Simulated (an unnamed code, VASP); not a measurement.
## One calculation of TiAl, two programs

```
Ti Al
1.0
     2.81053    0.00000    0.00000
     0.00000    2.81053    0.00000
     0.00000    0.00000    3.95916
Ti Al
1 1
Direct
  0.50000 0.50000 0.50000
  0.00000 0.00000 0.00000
```

Alike in both runs: task relaxation of cell and atoms; functional PBE; k mesh 14 × 14 × 10; occupations gaussian, width 0.1 eV; no spin polarisation.

|  | VASP | unnamed code |
| --- | --- | --- |
| version | VASP 6.6.1 | unnamed code |
| potentials or method | VASP PAW PBE potentials, release 64 (Ti_sv, Al), cutoff 600 eV | scalar-relativistic, plane waves, PAW |
| valence electrons in the cell | 15 | 15 |

VASP gave:

| Quantity | Value |
| --- | --- |
| gap on the k mesh at the Fermi level, each at its own relaxed structure (eV) | none |
| relaxed volume (Å³/atom) | 16.24 |
| relaxed cell length with the largest relative difference (Å) | 4.077 |

Question: Estimate the unnamed code's values.

Answer: gap on the k mesh at the Fermi level, each at its own relaxed structure (eV): none; relaxed volume (Å³/atom): 16.23; relaxed cell length with the largest relative difference (Å): 4.077.

A gap of «none» marks a metal or a gap that the smearing closes.

Time and hardware:

|  | VASP | unnamed code |
| --- | --- | --- |
| wall time | not given | 31 s |
| run on | 1 core | 1 thread |
| processor | Intel Xeon Platinum 8259CL (Skylake/Cascade Lake) | not recorded |
| launch command | `mpirun -np 1 vasp_std > vasp.out` | `dft run input.yaml --threads 1 --pin off --max-ram 1331MiB --backend cpu --events-out ev --progress --plain --runs-dir out` |

Each time is that of a single run on a shared host, so it is rough. The unnamed code's time covers its whole relaxation, of 7 steps. The unnamed code was a development build. These times show the scale of the cost.
